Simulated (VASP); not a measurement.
Ta6H, 7 atoms in the cell. The cell holds a slab with vacuum, 7 atoms: a = 4.694 Å, b = 4.694 Å, c = 19.988 Å, α = 90.00°, β = 90.00°, γ = 120.00°. 

| Property | Result |
| --- | --- |
| Program | VASP 6.6.1 |
| Task | single point |
| Functional | PBE |
| Potentials or basis | VASP PAW PBE potentials, release 64 (Ta_pv, H) |
| Cutoff | 520 eV |
| k mesh | 6 × 6 × 1 |
| Occupations | gaussian, width 0.1 eV |
| Spin | no spin polarisation |
| Dipole correction | yes |
| Further INCAR settings | ALGO = Normal; EDIFF = 1e-06; NBANDS = 42 |

Potentials or basis: VASP PAW PBE potentials, release 64 (Ta_pv, H).

Command:

```sh
$ cat potpaw_PBE.64/Ta_pv/POTCAR potpaw_PBE.64/H/POTCAR > POTCAR
$ mpirun -np 1 vasp_std > vasp.out
```

Hardware: 1 thread of Intel(R) Xeon(R) Platinum 8488C (Sapphire Rapids), on a shared host.

Q: Estimate the wall time of this run.

A: It took 7.3 min on 1 thread of Intel(R) Xeon(R) Platinum 8488C (Sapphire Rapids) (shared host), peak memory 0.59 GiB. Counts: scf iterations 31, k points 20.
